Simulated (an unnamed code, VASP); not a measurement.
**GeW4: VASP beside the unnamed code**

```
Ge W
1.0
     4.79633    0.00000    0.00000
     0.00000    4.79633    0.00000
     0.00000    0.00000    4.79633
Ge W
1 4
Direct
  0.00000 0.00000 0.00000
  0.50000 0.50000 0.50000
  0.00000 0.50000 0.50000
  0.50000 0.00000 0.50000
  0.50000 0.50000 0.00000
```

Change from the starting cell: species swapped into the Mn4N type (Pm-3m, No. 221).

Alike in both runs: functional PBE; k mesh 4 × 4 × 4; occupations gaussian, width 0.1 eV; no spin polarisation.

The unnamed code relaxed the structure, and its values are those at the end. VASP's run is a single point on that final structure, the one shown.

```csv
,VASP,unnamed code
version,VASP 6.6.1,unnamed code
potentials or method,"VASP PAW PBE potentials, release 64 (Ge_d, W_sv)","scalar-relativistic, plane waves, PAW"
plane-wave cutoff (eV),500,420
valence electrons in the cell,70,70
```

The unnamed code gave:

```
gap on the k mesh at the Fermi level (eV) : none
pressure (GPa)                            : 0.3
```

Problem. Which values does VASP return?

Solution. gap on the k mesh at the Fermi level (eV): none; pressure (GPa): 1.1.

A gap of «none» marks a metal or a gap that the smearing closes.

Spin-orbit coupling is off throughout.

Cost of the runs:

|  | VASP | unnamed code |
| --- | --- | --- |
| wall time | not given | 16 s |
| run on | 1 core | 1 thread |
| processor | Intel Xeon 8259CL | Arm Neoverse V1 |
| launch command | `mpirun -np 1 vasp_std > vasp.out` | `dft run input.yaml --threads 1 --pin off --max-ram 2560MiB --backend cpu --events-out ev --progress --plain --runs-dir out` |

Each time is that of a single run on a shared host, so it is rough. The unnamed code's time covers its whole relaxation, of 6 steps. The unnamed code was a development build.
